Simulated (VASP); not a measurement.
A run of VASP 6.6.1:

The input INCAR:

```
PREC = Accurate
ENCUT = 540
EDIFF = 1E-6
ISMEAR = -1
SIGMA = 0.05
LREAL = False
LASPH = True
NELM = 300
ALGO = All
ISIF = 2
LWAVE = False
LCHARG = True
ISPIN = 2
MAGMOM = 4 0
LORBIT = 11
LMAXMIX = 4
GGA = B5
ALDAX = 1.0
AGGAX = 1.0
AGGAC = 1.0
ALDAC = 0.0
LVHAR = True
NBANDS = 20
GGA_COMPAT = False
ISEARCH = 1
KPAR = 4
```

Contents of KPOINTS:

```
Automatic mesh
0
Gamma
  9 9 9
```

The input POSCAR:

```
MnS
1.0
    0.0000000000      2.5370770193      2.5370770193
    2.5370770193      0.0000000000      2.5370770193
    2.5370770193      2.5370770193      0.0000000000
Mn S
1 1
Direct
    0.0000000000      0.0000000000      0.0000000000
    0.7500000000      0.7500000000      0.7500000000
```

Potentials or basis: VASP PAW PBE potentials, release 64 (Mn_pv, S).

Run with:

```bash
$ cat potpaw_PBE.64/Mn_pv/POTCAR potpaw_PBE.64/S/POTCAR > POTCAR
$ mpirun -np 4 vasp_std > vasp.out
```

Hardware: 4 MPI ranks on AMD EPYC 7R43 64-Core Processor (Zen 3), with other jobs on the host.

Question: How long does it take, and how much memory?

Answer: Wall time 9.9 min on 4 MPI ranks on AMD EPYC 7R43 64-Core Processor (Zen 3), with other jobs on the host, peak memory 0.18 GiB a rank. Counts: scf iterations 92, k points 35.
